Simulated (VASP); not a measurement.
# Te2Mo in VASP: relaxation of the atoms with PBE

Aim: the relaxation of the atoms of Te2Mo with PBE.

Everything below comes from runs of VASP 6.6.1. Logs are shortened: lines on timing, memory, paths and dates and some standing lists are left out, and cuts for length are marked.

**1. The cell of the first run**

The cell holds a slab with vacuum, 9 atoms: a = 3.518 Å, b = 3.518 Å, c = 34.579 Å, α = 90.00°, β = 90.00°, γ = 120.00°.

**2. Relaxation of the atoms, PBE**

The input, INCAR:

```
SYSTEM = Te2Mo
PREC = Accurate ; ENCUT = 520
EDIFF = 1E-6 ; ISMEAR = 0
SIGMA = 0.05 ; LREAL = .False.
LASPH = .True. ; NELM = 60
ALGO = Normal ; ISIF = 2
LWAVE = .False. ; LCHARG = .False.
LDIPOL = .True. ; IDIPOL = 3
DIPOL = 0.5 0.5 0.500 ; GGA = PE
IBRION = 2 ; NSW = 60
EDIFFG = -0.04 ; KPAR = 2
```

The input, KPOINTS:

```
Automatic mesh
0
Gamma
  9 9 1
  0 0 0
```

The input, POSCAR:

```
Te2Mo
1.0
    3.5181997500      0.0000000000      0.0000000000
   -1.7590998800      3.0468503600      0.0000000000
    0.0000000000      0.0000000000     34.5787886060
Te Mo
6 3
Selective dynamics
Direct
    0.6666666700      0.3333333300      0.2458154361  F F F
    0.6666666700      0.3333333300      0.3500755577  F F F
    0.3333333300      0.6666666700      0.4478699392  F F F
    0.3333333300      0.6666666700      0.5521300608  T T T
    0.6666666700      0.3333333300      0.6499244423  T T T
    0.6666666700      0.3333333300      0.7541845639  T T T
    0.3333333300      0.6666666700      0.2979454969  F F F
    0.6666666700      0.3333333300      0.5000000000  T T T
    0.3333333300      0.6666666700      0.7020545031  T T T
```

Potentials or basis: VASP PAW PBE potentials, release 64 (Te, Mo_sv).

The run is started by

```console
$ cat potpaw_PBE.64/Te/POTCAR potpaw_PBE.64/Mo_sv/POTCAR > POTCAR
$ mpirun -np 2 vasp_std > vasp.out
```

OUTCAR:

```text
SYSTEM = Te2Mo
   PREC = Accurate
   ENCUT = 520
   EDIFF = 1E-6
   ISMEAR = 0
   LREAL = .False.
   LASPH = .True.
   NELM = 60
   ISIF = 2
   GGA = PE
   IBRION = 2
   NSW = 60
   EDIFFG = -0.04

 ion  position               nearest neighbor table
   1  0.667  0.333  0.246-   7 2.72   7 2.72   7 2.72   2 3.61
   2  0.667  0.333  0.350-   7 2.72   7 2.72   7 2.72   1 3.61
   3  0.333  0.667  0.448-   8 2.72   8 2.72   8 2.72   4 3.61
   4  0.333  0.667  0.552-   8 2.72   8 2.72   8 2.72   3 3.61
   5  0.667  0.333  0.650-   9 2.72   9 2.72   9 2.72   6 3.61
   6  0.667  0.333  0.754-   9 2.72   9 2.72   9 2.72   5 3.61
   7  0.333  0.667  0.298-   1 2.72   2 2.72   1 2.72   2 2.72   1 2.72   2 2.72
   8  0.667  0.333  0.500-   3 2.72   4 2.72   3 2.72   4 2.72   3 2.72   4 2.72
   9  0.333  0.667  0.702-   6 2.72   5 2.72   6 2.72   5 2.72   6 2.72   5 2.72

  LATTYP: Found a hexagonal cell.
 ALAT       =     3.5181997500
 C/A-ratio  =     9.8285461495

  Lattice vectors:

 A1 = (   3.5181997500,   0.0000000000,   0.0000000000)
 A2 = (  -1.7590998800,   3.0468503600,   0.0000000000)
 A3 = (   0.0000000000,   0.0000000000,  34.5787886060)

Analysis of symmetry for initial positions (statically):
=====================================================================
 Subroutine PRICEL returns:
 Original cell was already a primitive cell.

 Routine SETGRP: Setting up the symmetry group for a
 hexagonal supercell.

 Subroutine GETGRP returns: Found 12 space group operations
 (whereof 12 operations were pure point group operations)
 out of a pool of 24 trial point group operations.

The static configuration has the point symmetry D_3h.

Analysis of symmetry for dynamics (positions and initial velocities):
=====================================================================
 Subroutine PRICEL returns:
 Original cell was already a primitive cell.

 Routine SETGRP: Setting up the symmetry group for a
 hexagonal supercell.

 Subroutine GETGRP returns: Found 12 space group operations
 (whereof 12 operations were pure point group operations)
 out of a pool of 24 trial point group operations.

The dynamic configuration has the point symmetry D_3h.

Analysis of constrained symmetry for selective dynamics:
=====================================================================
 Subroutine PRICEL returns:
 Original cell was already a primitive cell.

 Routine SETGRP: Setting up the symmetry group for a
 hexagonal supercell.

 Subroutine GETGRP returns: Found  6 space group operations
 (whereof  6 operations were pure point group operations)
 out of a pool of 24 trial point group operations.

The constrained configuration has the point symmetry C_3v.

 Subroutine INISYM returns: Found  6 space group operations
 (whereof  6 operations are pure point group operations),
 and found     1 'primitive' translations

----------------------------------------------------------------------------------------

                                     Primitive cell

  volume of cell :     370.6648

  direct lattice vectors                    reciprocal lattice vectors
     3.518199750  0.000000000  0.000000000     0.284236277  0.164103892  0.000000000
    -1.759099880  3.046850360  0.000000000     0.000000000  0.328207782  0.000000000
     0.000000000  0.000000000 34.578788606     0.000000000  0.000000000  0.028919463

  length of vectors
     3.518199750  3.518199753 34.578788606     0.328207783  0.328207782  0.028919463

  position of ions in fractional coordinates (direct lattice)
     0.666666670  0.333333330  0.245815436
     0.666666670  0.333333330  0.350075558
     0.333333330  0.666666670  0.447869939
     0.333333330  0.666666670  0.552130061
     0.666666670  0.333333330  0.649924442
     0.666666670  0.333333330  0.754184564
     0.333333330  0.666666670  0.297945497
     0.666666670  0.333333330  0.500000000
     0.333333330  0.666666670  0.702054503

  ion indices of the primitive-cell ions
   primitive index   ion index
                 1           1
                 2           2
                 3           3
                 4           4
                 5           5
                 6           6
                 7           7
                 8           8
                 9           9

----------------------------------------------------------------------------------------

 KPOINTS: Automatic mesh

Automatic generation of k-mesh.
 Grid dimensions read from file:
 generate k-points for:    9    9    1

 Generating k-lattice:

  Cartesian coordinates                     Fractional coordinates (reciprocal lattice)
     0.031581809  0.018233766  0.000000000     0.111111111 -0.000000000  0.000000000
     0.000000000  0.036467531  0.000000000     0.000000000  0.111111111  0.000000000
     0.000000000  0.000000000  0.028919463     0.000000000  0.000000000  1.000000000

  Length of vectors
     0.036467531  0.036467531  0.028919463

  Shift w.r.t. Gamma in fractional coordinates (k-lattice)
     0.000000000  0.000000000  0.000000000

 Subroutine IBZKPT returns following result:
 ===========================================

 Found     12 irreducible k-points:

 Following reciprocal coordinates:
            Coordinates               Weight
  0.000000  0.000000  0.000000      1.000000
  0.111111  0.000000  0.000000      6.000000
  0.222222  0.000000  0.000000      6.000000
  0.333333  0.000000  0.000000      6.000000
  0.444444  0.000000  0.000000      6.000000
  0.111111  0.111111  0.000000      6.000000
  0.222222  0.111111  0.000000     12.000000
  0.333333  0.111111  0.000000     12.000000
  0.444444  0.111111  0.000000      6.000000
  0.222222  0.222222  0.000000      6.000000
  0.333333  0.222222  0.000000     12.000000
  0.333333  0.333333  0.000000      2.000000
   k-points           NKPTS =     12   k-points in BZ     NKDIM =     12   number of bands    NBANDS=     46
   number of dos      NEDOS =    301   number of ions     NIONS =      9
   total plane-waves  NPLWV = 211680
   dimension x,y,z NGX =    28 NGY =   28 NGZ =  270
   dimension x,y,z NGXF=    56 NGYF=   56 NGZF=  540
   ions per type =               6   3
   NGX,Y,Z   is equivalent  to a cutoff of  13.23, 13.23, 12.98 a.u.
   NGXF,Y,Z  is equivalent  to a cutoff of  26.46, 26.46, 25.96 a.u.
 SYSTEM =  Te2Mo
   PREC   = accura    normal or accurate (medium, high low for compatibility)
   ISTART =      0    job   : 0-new  1-cont  2-samecut
   ICHARG =      2    charge: 1-file 2-atom 10-const
   ISPIN  =      1    spin polarized calculation?
   LNONCOLLINEAR =      F non collinear calculations
   LSORBIT =      F    spin-orbit coupling
   LASPH  =      T    aspherical Exc in radial PAW
   ENCUT  =  520.0 eV  38.22 Ry    6.18 a.u.   6.54  6.54 64.29*2*pi/ulx,y,z
   NELM   =     60;   NELMIN=  2; NELMDL= -5     # of ELM steps
   EDIFF  = 0.1E-05   stopping-criterion for ELM
   LREAL  =      F    real-space projection
   EDIFFG = -.4E-01   stopping-criterion for IOM
   NSW    =     60    number of steps for IOM
   IBRION =      2    ionic relax: 0-MD 1-quasi-New 2-CG
   NFREE  =      1    steps in history (QN), initial steepest desc. (CG)
   ISIF   =      2    stress and relaxation
   ISYM   =      2    0-nonsym 1-usesym 2-fastsym
   POTIM  = 0.5000    time-step for ionic-motion
   TEBEG  =    0.0;   TEEND  =   0.0 temperature during run
   PSTRESS=    0.0 pullay stress
   NELECT =      78.0000    total number of electrons
   NUPDOWN=      -1.0000    fix difference up-down
   EMIN   =  10.00;   EMAX   =-10.00  energy-range for DOS
   EFERMI =   0.00;   METHOD = LEGACY
   ISMEAR =     0;   SIGMA  =   0.05  broadening in eV -4-tet -1-fermi 0-gaus
   EFERMI_NEDOS =   21; number of points for ismear=-14 and -15
   IALGO  =     38    algorithm
   IMIX   =      4    mixing-type and parameters
     AMIX     =   0.40;   BMIX     =  1.00
     AMIX_MAG =   1.60;   BMIX_MAG =  1.00
  volume/ion in A,a.u.               =      41.18       277.93
  Fermi-wavevector in a.u.,A,eV,Ry     =   0.973746  1.840114 12.900802  0.948182
  Thomas-Fermi vector in A             =   2.104151
   LORBIT       =      0    0 simple, 1 ext, 2 COOP (PROOUT), +10 PAW based schemes
   GGA     = PE    functional components
   LHFCALC =     F    Hartree Fock is set to
   AEXX    =    0.0000 exact exchange contribution
   IVDW    =     0    specifies the selected vdW correction
   LEPSILON=     F    determine dielectric tensor
   LRPA    =     F    only Hartree local field effects (RPA)
 conjugate gradient relaxation of ions
 non-spin polarized calculation
 Gauss-broadening in eV      SIGMA  =   0.05
  energy-cutoff  :      520.00
  volume of cell :      370.66
 maximum number of plane-waves:     10089
 NGX is ok and might be reduce to    28

--------------------------------------- Ionic step        1  -------------------------------------------

 number of electron      77.9999998 magnetization

 Free energy of the ion-electron system (eV)
  ---------------------------------------------------
  ext. energy  EPLUGINS =         0.00000000
  ---------------------------------------------------
  free energy    TOTEN  =       -53.99982077 eV

  energy without entropy =      -53.99982077  energy(sigma->0) =      -53.99982077

------------------------ aborting loop because EDIFF is reached ----------------------------------------

  FORCE on cell =-STRESS in cart. coord.  units (eV):
  Direction    XX          YY          ZZ          XY          YZ          ZX
  --------------------------------------------------------------------------------------
  -------------------------------------------------------------------------------------
  Total        3.5864405      3.5864405      4.1838474     -0.0000000      0.0000000      0.0000000
  in kB       15.5021814     15.5021814     18.0844382     -0.0000000      0.0000000      0.0000000
  external PRESSURE =      16.3629337 kB  Pullay stress =       0.0000000 kB
[... 110 lines left out ...]
  FREE ENERGIE OF THE ION-ELECTRON SYSTEM (eV)
  ---------------------------------------------------
  free  energy   TOTEN  =       -54.0055417473 eV

  energy  without entropy=      -54.0055417473  energy(sigma->0) =      -54.00554175

[... ionic steps 4 to 22 ...]

--------------------------------------- Ionic step       23  -------------------------------------------

 number of electron      78.0000001 magnetization

------------------------ aborting loop because EDIFF is reached ----------------------------------------
[... 75 lines left out ...]
  FREE ENERGIE OF THE ION-ELECTRON SYSTEM (eV)
  ---------------------------------------------------
  free  energy   TOTEN  =       -54.0418909911 eV

  energy  without entropy=      -54.0418909910  energy(sigma->0) =      -54.04189099

 dipolmoment           0.000000      0.000000     -0.003680 electrons x Angstroem

--------------------------------------- Ionic step       25  -------------------------------------------

 number of electron      78.0000001 magnetization

 dipolmoment           0.000000      0.000000      0.000526 electrons x Angstroem

 Free energy of the ion-electron system (eV)
  ---------------------------------------------------
  ext. energy  EPLUGINS =         0.00000000
  ---------------------------------------------------
  free energy    TOTEN  =       -54.04218197 eV

  energy without entropy =      -54.04218197  energy(sigma->0) =      -54.04218197

 E-fermi :   3.2198     XC(G=0):  -6.7386

 val. band max:        2.9943498972   @ k =   0.0000   0.0000   0.0000
 cond. band min:       4.0013729932   @ k =   0.2222   0.2222   0.0000
 fundamental gap:      1.0070230960
 Fermi energy:         3.2197851088

 k-point     1 :       0.0000    0.0000    0.0000
  band No.  band energies     occupation
      1     -57.7361      2.00000
      2     -57.7245      2.00000
      3     -57.7219      2.00000
      4     -31.9045      2.00000
      5     -31.8899      2.00000
      6     -31.8882      2.00000
[... 577 lines left out ...]
     45       5.0153      0.00000
     46       5.4448      0.00000

------------------------ aborting loop because EDIFF is reached ----------------------------------------

 vacuum level on the upper side and lower side of the slab       (xc-potential included)        -0.166        -0.135

  FORCE on cell =-STRESS in cart. coord.  units (eV):
  Direction    XX          YY          ZZ          XY          YZ          ZX
  --------------------------------------------------------------------------------------
  -------------------------------------------------------------------------------------
  Total        2.6835621      2.6835621      1.5374311     -0.0000000      0.0000000      0.0000000
  in kB       11.5995418     11.5995418      6.6454572     -0.0000000      0.0000000      0.0000000
  external PRESSURE =       9.9481803 kB  Pullay stress =       0.0000000 kB
[... 24 lines left out ...]
  FREE ENERGIE OF THE ION-ELECTRON SYSTEM (eV)
  ---------------------------------------------------
  free  energy   TOTEN  =       -54.0421819677 eV

  energy  without entropy=      -54.0421819677  energy(sigma->0) =      -54.04218197

 reached required accuracy - stopping structural energy minimisation

 vacuum level on the upper side and lower side of the slab         7.626         7.657
```

It took 49 min on 2 MPI ranks of Intel Xeon Platinum 8259CL at 2.50GHz (Skylake/Cascade Lake), shared host; peak memory 0.6 GiB.

Results:

```yaml
Free_energy: -54.0422 eV
Energy_gained_by_relaxing: 4.7 meV/atom
Ionic_steps: 25
Band_gap_on_the_k_mesh: 1.01 eV (least direct gap 1.06 eV)
```

Step by step:
| step | energy change (eV) | largest force on free atoms (eV/Å) | pressure (GPa) |
| --- | --- | --- | --- |
| 1 | 0.0000 | 0.2715 | 1.64 |
| 2 | -0.0050 | 0.1248 | 1.45 |
| 3 | -0.0057 | 0.1561 | 1.33 |
| 4 | -0.0068 | 0.0895 | 1.29 |
| 5 | -0.0069 | 0.0943 | 1.28 |
| 6 | -0.0079 | 0.0763 | 1.26 |
| 7 | -0.0091 | 0.0792 | 1.20 |
| 8 | -0.0105 | 0.0767 | 1.19 |
| 9 | -0.0141 | 0.1149 | 1.17 |
| 10 | -0.0197 | 0.2290 | 1.12 |
| 11 | -0.0253 | 0.4572 | 1.04 |
| 12 | -0.0257 | 0.4446 | 1.04 |
| 13 | -0.0269 | 0.4090 | 1.03 |
| 14 | -0.0290 | 0.3383 | 1.02 |
| 15 | -0.0324 | 0.1969 | 1.02 |
| 16 | -0.0358 | 0.1218 | 0.99 |
| 17 | -0.0359 | 0.1555 | 0.99 |
| 18 | -0.0366 | 0.1496 | 0.99 |
| 19 | -0.0383 | 0.1381 | 1.01 |
| 20 | -0.0404 | 0.1119 | 1.06 |
| 21 | -0.0410 | 0.1578 | 1.15 |
| 22 | -0.0413 | 0.1350 | 1.12 |
| 23 | -0.0421 | 0.0863 | 1.05 |
| 24 | -0.0421 | 0.0696 | 1.05 |
| 25 | -0.0424 | 0.0190 | 0.99 |

Final structure:
```cif
data_structure
_symmetry_space_group_name_H-M 'P 1'
_symmetry_Int_Tables_number 1
_cell_length_a 3.5182
_cell_length_b 3.5182
_cell_length_c 34.5788
_cell_angle_alpha 90.000
_cell_angle_beta 90.000
_cell_angle_gamma 120.000
_cell_volume 370.66
loop_
_atom_site_label
_atom_site_type_symbol
_atom_site_fract_x
_atom_site_fract_y
_atom_site_fract_z
_atom_site_occupancy
Te1 Te 0.66667 0.33333 0.24582 1
Te2 Te 0.66667 0.33333 0.35008 1
Te3 Te 0.33333 0.66667 0.44787 1
Te4 Te 0.33333 0.66667 0.55333 1
Te5 Te 0.66667 0.33333 0.66902 1
Te6 Te 0.66667 0.33333 0.77454 1
Mo1 Mo 0.33333 0.66667 0.29795 1
Mo2 Mo 0.66667 0.33333 0.50064 1
Mo3 Mo 0.33333 0.66667 0.72180 1
```

Levels at points of the mesh, in eV from the valence-band top:
| k point | band 35 | band 36 | band 37 | band 38 | band 39 | band 40 | band 41 | band 42 | band 43 | band 44 |
| --- | --- | --- | --- | --- | --- | --- | --- | --- | --- | --- |
| (0.00, 0.00, 0.00) | -0.86 | -0.86 | -0.78 | -0.40 | 0.00 | 3.03 | 3.03 | 3.10 | 3.10 | 3.11 |

Caveat: spin-orbit coupling is left out, which moves the levels of the heavy elements.
